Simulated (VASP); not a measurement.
# HoAuF4 (P-4) in VASP: single point with PBE

Aim: the single point of HoAuF4 with PBE.

All numbers are computed with VASP 6.6.1; they aren't measurements. Logs are shortened: lines on timing, memory, paths and dates and some standing lists are left out, and cuts for length are marked.

**1. The cell of the first run**

The structure is tetragonal, space group P-4 (No. 81). Conventional cell: a = 5.586 Å, b = 5.586 Å, c = 3.277 Å, α = 90.00°, β = 90.00°, γ = 90.00°. Ho (site symmetry -4) has 8 F at 2.09 to 2.75 Å within 2.8 Å. Au (site symmetry -4) has 8 F at 2.49 to 3.07 Å and 2 Au at 3.28 Å within 3.3 Å. Within 2.8 Å of F (site symmetry 1) lie 2 Ho at 2.09 to 2.75 Å and 1 Au at 2.49 Å and 2 F at 2.64 Å.

The cell was generated, and may not be a known phase.

**2. Single point, PBE**

The input, INCAR:

```
PREC     = Accurate       # precision mode
ENCUT    = 600            # plane-wave cutoff, eV
EDIFF    = 1E-6           # SCF threshold, eV
ISMEAR   = 0              # smearing method
SIGMA    = 0.15           # smearing width, eV
LREAL    = False          # projectors in reciprocal space
LASPH    = True           # aspherical terms in the spheres
NELM     = 200            # most SCF steps
ALGO     = Normal         # electronic algorithm
ISIF     = 2              # what is computed and relaxed
LWAVE    = False          # write WAVECAR
LCHARG   = False          # write CHGCAR
GGA      = PE             # functional
NBANDS   = 39             # bands
GGA_COMPAT= False        
LMAXMIX  = 6              # l up to which the mixer works
```

The input, KPOINTS:

```
regular mesh
0
Gamma
  3 3 3
```

The input, POSCAR:

```
HoAuF4
1.0
    5.5860451642      0.0000000000      0.0000000000
    0.0000000000      5.5860451642      0.0000000000
    0.0000000000      0.0000000000      3.2768071907
Ho Au F
1 1 4
Direct
    0.0000000000      0.0000000000      0.0000000000
    0.5000000000      0.5000000000      0.0000000000
    0.7853855215      0.2255848336      0.6483542660
    0.2146144785      0.7744151664      0.6483542660
    0.2255848336      0.2146144785      0.3516457340
    0.7744151664      0.7853855215      0.3516457340
```

Potentials or basis: VASP PAW PBE potentials, release 64 (Ho, Au, F).

On the command line:

```
> cat potpaw_PBE.64/Ho/POTCAR potpaw_PBE.64/Au/POTCAR potpaw_PBE.64/F/POTCAR > POTCAR
> mpirun -np 1 vasp_std > vasp.out
```

OUTCAR:

```text
PREC = Accurate
   ENCUT = 600
   EDIFF = 1E-6
   ISMEAR = 0
   LREAL = False
   LASPH = True
   NELM = 200
   ISIF = 2
   GGA = PE

 ion  position               nearest neighbor table
   1  0.000  0.000  0.000-   3 2.09   4 2.09   5 2.09   6 2.09   3 2.75   4 2.75   5 2.75   6 2.75

   2  0.500  0.500  0.000-   3 2.49   4 2.49   5 2.49   6 2.49
   3  0.785  0.226  0.648-   1 2.09   2 2.49   1 2.75
   4  0.215  0.774  0.648-   1 2.09   2 2.49   1 2.75
   5  0.226  0.215  0.352-   1 2.09   2 2.49   1 2.75
   6  0.774  0.785  0.352-   1 2.09   2 2.49   1 2.75

  LATTYP: Found a simple tetragonal cell.
 ALAT       =     5.5860451642
 C/A-ratio  =     0.5866059250

  Lattice vectors:

 A1 = (   5.5860451642,   0.0000000000,   0.0000000000)
 A2 = (   0.0000000000,   5.5860451642,   0.0000000000)
 A3 = (   0.0000000000,   0.0000000000,   3.2768071907)

Analysis of symmetry for initial positions (statically):
=====================================================================
 Subroutine PRICEL returns:
 Original cell was already a primitive cell.

 Routine SETGRP: Setting up the symmetry group for a
 simple tetragonal supercell.

 Subroutine GETGRP returns: Found  4 space group operations
 (whereof  4 operations were pure point group operations)
 out of a pool of 16 trial point group operations.

The static configuration has the point symmetry S_4 .

Analysis of symmetry for dynamics (positions and initial velocities):
=====================================================================
 Subroutine PRICEL returns:
 Original cell was already a primitive cell.

 Routine SETGRP: Setting up the symmetry group for a
 simple tetragonal supercell.

 Subroutine GETGRP returns: Found  4 space group operations
 (whereof  4 operations were pure point group operations)
 out of a pool of 16 trial point group operations.

The dynamic configuration has the point symmetry S_4 .

 Subroutine INISYM returns: Found  4 space group operations
 (whereof  4 operations are pure point group operations),
 and found     1 'primitive' translations

----------------------------------------------------------------------------------------

                                     Primitive cell

  volume of cell :     102.2492

  direct lattice vectors                    reciprocal lattice vectors
     5.586045164  0.000000000  0.000000000     0.179017529  0.000000000  0.000000000
     0.000000000  5.586045164  0.000000000     0.000000000  0.179017529  0.000000000
     0.000000000  0.000000000  3.276807191     0.000000000  0.000000000  0.305175112

  length of vectors
     5.586045164  5.586045164  3.276807191     0.179017529  0.179017529  0.305175112

  position of ions in fractional coordinates (direct lattice)
     0.000000000  0.000000000  0.000000000
     0.500000000  0.500000000  0.000000000
     0.785385521  0.225584834  0.648354266
     0.214614479  0.774415166  0.648354266
     0.225584834  0.214614479  0.351645734
     0.774415166  0.785385521  0.351645734

  ion indices of the primitive-cell ions
   primitive index   ion index
                 1           1
                 2           2
                 3           3
                 4           4
                 5           5
                 6           6

----------------------------------------------------------------------------------------

 KPOINTS: regular mesh

Automatic generation of k-mesh.
 Grid dimensions read from file:
 generate k-points for:    3    3    3

 Generating k-lattice:

  Cartesian coordinates                     Fractional coordinates (reciprocal lattice)
     0.059672510  0.000000000  0.000000000     0.333333333  0.000000000  0.000000000
     0.000000000  0.059672510  0.000000000     0.000000000  0.333333333  0.000000000
     0.000000000  0.000000000  0.101725037     0.000000000  0.000000000  0.333333333

  Length of vectors
     0.059672510  0.059672510  0.101725037

  Shift w.r.t. Gamma in fractional coordinates (k-lattice)
     0.000000000  0.000000000  0.000000000

 Subroutine IBZKPT returns following result:
 ===========================================

 Found      6 irreducible k-points:

 Following reciprocal coordinates:
            Coordinates               Weight
  0.000000  0.000000  0.000000      1.000000
  0.333333  0.000000  0.000000      4.000000
  0.333333  0.333333  0.000000      4.000000
  0.000000  0.000000  0.333333      2.000000
  0.333333  0.000000  0.333333      8.000000
  0.333333  0.333333  0.333333      8.000000
   k-points           NKPTS =      6   k-points in BZ     NKDIM =      6   number of bands    NBANDS=     39
   number of dos      NEDOS =    301   number of ions     NIONS =      6
   total plane-waves  NPLWV =  64512
   dimension x,y,z NGX =    48 NGY =   48 NGZ =   28
   dimension x,y,z NGXF=    96 NGYF=   96 NGZF=   56
   ions per type =               1   1   4
   NGX,Y,Z   is equivalent  to a cutoff of  14.29, 14.29, 14.21 a.u.
   NGXF,Y,Z  is equivalent  to a cutoff of  28.57, 28.57, 28.41 a.u.
 SYSTEM =  unknown system
   PREC   = accura    normal or accurate (medium, high low for compatibility)
   ISTART =      0    job   : 0-new  1-cont  2-samecut
   ICHARG =      2    charge: 1-file 2-atom 10-const
   ISPIN  =      1    spin polarized calculation?
   LNONCOLLINEAR =      F non collinear calculations
   LSORBIT =      F    spin-orbit coupling
   LASPH  =      T    aspherical Exc in radial PAW
   ENCUT  =  600.0 eV  44.10 Ry    6.64 a.u.  11.16 11.16  6.54*2*pi/ulx,y,z
   NELM   =    200;   NELMIN=  2; NELMDL= -5     # of ELM steps
   EDIFF  = 0.1E-05   stopping-criterion for ELM
   LREAL  =      F    real-space projection
   EDIFFG = 0.1E-04   stopping-criterion for IOM
   NSW    =      0    number of steps for IOM
   IBRION =     -1    ionic relax: 0-MD 1-quasi-New 2-CG
   NFREE  =      0    steps in history (QN), initial steepest desc. (CG)
   ISIF   =      2    stress and relaxation
   ISYM   =      2    0-nonsym 1-usesym 2-fastsym
   POTIM  = 0.5000    time-step for ionic-motion
   TEBEG  =    0.0;   TEEND  =   0.0 temperature during run
   PSTRESS=    0.0 pullay stress
   NELECT =      60.0000    total number of electrons
   NUPDOWN=      -1.0000    fix difference up-down
   EMIN   =  10.00;   EMAX   =-10.00  energy-range for DOS
   EFERMI =   0.00;   METHOD = LEGACY
   ISMEAR =     0;   SIGMA  =   0.15  broadening in eV -4-tet -1-fermi 0-gaus
   EFERMI_NEDOS =   21; number of points for ismear=-14 and -15
   IALGO  =     38    algorithm
   IMIX   =      4    mixing-type and parameters
     AMIX     =   0.40;   BMIX     =  1.00
     AMIX_MAG =   1.60;   BMIX_MAG =  1.00
  volume/ion in A,a.u.               =      17.04       115.00
  Fermi-wavevector in a.u.,A,eV,Ry     =   1.370583  2.590026 25.558512  1.878498
  Thomas-Fermi vector in A             =   2.496356
   LORBIT       =      0    0 simple, 1 ext, 2 COOP (PROOUT), +10 PAW based schemes
   GGA     = PE    functional components
   LHFCALC =     F    Hartree Fock is set to
   AEXX    =    0.0000 exact exchange contribution
   IVDW    =     0    specifies the selected vdW correction
   LEPSILON=     F    determine dielectric tensor
   LRPA    =     F    only Hartree local field effects (RPA)
 non-spin polarized calculation
 Gauss-broadening in eV      SIGMA  =   0.15
  energy-cutoff  :      600.00
  volume of cell :      102.25
 maximum number of plane-waves:      3438
 NGX is ok and might be reduce to    48

 number of electron      59.9999993 magnetization

 Free energy of the ion-electron system (eV)
  ---------------------------------------------------
  ext. energy  EPLUGINS =         0.00000000
  ---------------------------------------------------
  free energy    TOTEN  =       -28.26074623 eV

  energy without entropy =      -27.86346425  energy(sigma->0) =      -28.06210524

 E-fermi :   0.0796     XC(G=0):  -9.2480

 val. band max:        0.0775347062   @ k =   0.0000   0.0000   0.0000
 cond. band min:       0.0862843682   @ k =   0.3333   0.0000   0.0000
 fundamental gap:      0.0087496619
 Fermi energy:         0.0796020988

 k-point     1 :       0.0000    0.0000    0.0000
  band No.  band energies     occupation
      1     -45.7414      2.00000
      2     -23.1202      2.00000
      3     -23.1202      2.00000
      4     -22.4634      2.00000
      5     -22.1354      2.00000
      6     -19.8909      2.00000
[... 31 lines left out ...]
     38       7.6733      0.00000
     39       8.1126      0.00000

 k-point     2 :       0.3333    0.0000    0.0000
  band No.  band energies     occupation
      1     -45.7414      2.00000
      2     -23.1413      2.00000
      3     -23.1122      2.00000
      4     -22.4733      2.00000
      5     -22.1018      2.00000
      6     -19.8987      2.00000
[... 31 lines left out ...]
     38       8.4803      0.00000
     39       8.6554      0.00000

 k-point     3 :       0.3333    0.3333    0.0000
  band No.  band energies     occupation
      1     -45.7414      2.00000
      2     -23.1299      2.00000
      3     -23.1260      2.00000
      4     -22.4891      2.00000
      5     -22.0775      2.00000
      6     -19.9114      2.00000
[... 31 lines left out ...]
     38       8.3842      0.00000
     39       8.6473      0.00000

 k-point     4 :       0.0000    0.0000    0.3333
  band No.  band energies     occupation
      1     -45.7037      2.00000
      2     -23.2363      2.00000
      3     -22.8805      2.00000
      4     -22.8805      2.00000
      5     -21.7374      2.00000
      6     -19.8216      2.00000
[... 31 lines left out ...]
     38       8.3118      0.00000
     39       9.0307      0.00000

 k-point     5 :       0.3333    0.0000    0.3333
  band No.  band energies     occupation
      1     -45.7037      2.00000
      2     -23.2274      2.00000
      3     -22.8946      2.00000
      4     -22.8745      2.00000
      5     -21.7435      2.00000
      6     -19.8147      2.00000
[... 31 lines left out ...]
     38       8.5066      0.00000
     39       8.9044      0.00000

 k-point     6 :       0.3333    0.3333    0.3333
  band No.  band energies     occupation
      1     -45.7036      2.00000
      2     -23.2202      2.00000
      3     -22.8868      2.00000
      4     -22.8850      2.00000
      5     -21.7538      2.00000
      6     -19.8100      2.00000
[... 31 lines left out ...]
     38       8.4369      0.00000
     39       9.1461      0.00000

------------------------ aborting loop because EDIFF is reached ----------------------------------------

  FORCE on cell =-STRESS in cart. coord.  units (eV):
  Direction    XX          YY          ZZ          XY          YZ          ZX
  --------------------------------------------------------------------------------------
  -------------------------------------------------------------------------------------
  Total        1.6982890      1.6982890      1.0926030     -0.0000004      0.0000000      0.0000000
  in kB       26.6110742     26.6110742     17.1203726     -0.0000059      0.0000000      0.0000000
  external PRESSURE =      23.4475070 kB  Pullay stress =       0.0000000 kB

 VOLUME and BASIS-vectors are now :
 -----------------------------------------------------------------------------
  energy-cutoff  :      600.00
  volume of cell :      102.25
      direct lattice vectors                 reciprocal lattice vectors
     5.586045164  0.000000000  0.000000000     0.179017529  0.000000000  0.000000000
     0.000000000  5.586045164  0.000000000     0.000000000  0.179017529  0.000000000
     0.000000000  0.000000000  3.276807191     0.000000000  0.000000000  0.305175112

 POSITION                                       TOTAL-FORCE (eV/Angst)
 -----------------------------------------------------------------------------------
      0.00000      0.00000      0.00000         0.000000     -0.000000     -0.000000
      2.79302      2.79302      0.00000         0.000000     -0.000000     -0.000000
      4.38720      1.26013      2.12453        -0.582489      0.596181     -0.375595
      1.19885      4.32592      2.12453         0.582489     -0.596181     -0.375595
      1.26013      1.19885      1.15228         0.596181      0.582489      0.375595
      4.32592      4.38720      1.15228        -0.596181     -0.582489      0.375595
 -----------------------------------------------------------------------------------
    total drift:                               -0.000000     -0.000000     -0.000000

  FREE ENERGIE OF THE ION-ELECTRON SYSTEM (eV)
  ---------------------------------------------------
  free  energy   TOTEN  =       -28.2607462319 eV

  energy  without entropy=      -27.8634642516  energy(sigma->0) =      -28.06210524
```

It took 2.4 min on 1 thread of Intel Xeon 8481C, shared host; peak memory 0.27 GiB.

Results:

| Quantity | Value |
| --- | --- |
| Free energy | -28.2607 eV |
| Pressure | 2.3 GPa |
| Largest force | 0.914 eV/Å |
| Band gap on the k mesh | zero (bands 30 and 31 overlap by 0.04 eV) |

Forces on the atoms (eV/Å):
```
Ho   0.000  0.000  0.000
Au   0.000  0.000  0.000
F   -0.582  0.596 -0.376
F    0.582 -0.596 -0.376
F    0.596  0.582  0.376
F   -0.596 -0.582  0.376
```

Stress tensor (GPa, compression positive):
```
2.66 0.00 0.00
0.00 2.66 0.00
0.00 0.00 1.71
```

Caveat: the k points lie up to 0.64 Å⁻¹ apart; spin-orbit coupling is left out, which moves the levels of the heavy elements; the run has no spin polarisation; semilocal functionals describe open f shells poorly, which spoils levels, moments and volumes. Spin polarisation is off, so any magnetic state and its effect on volume and gap are missing.
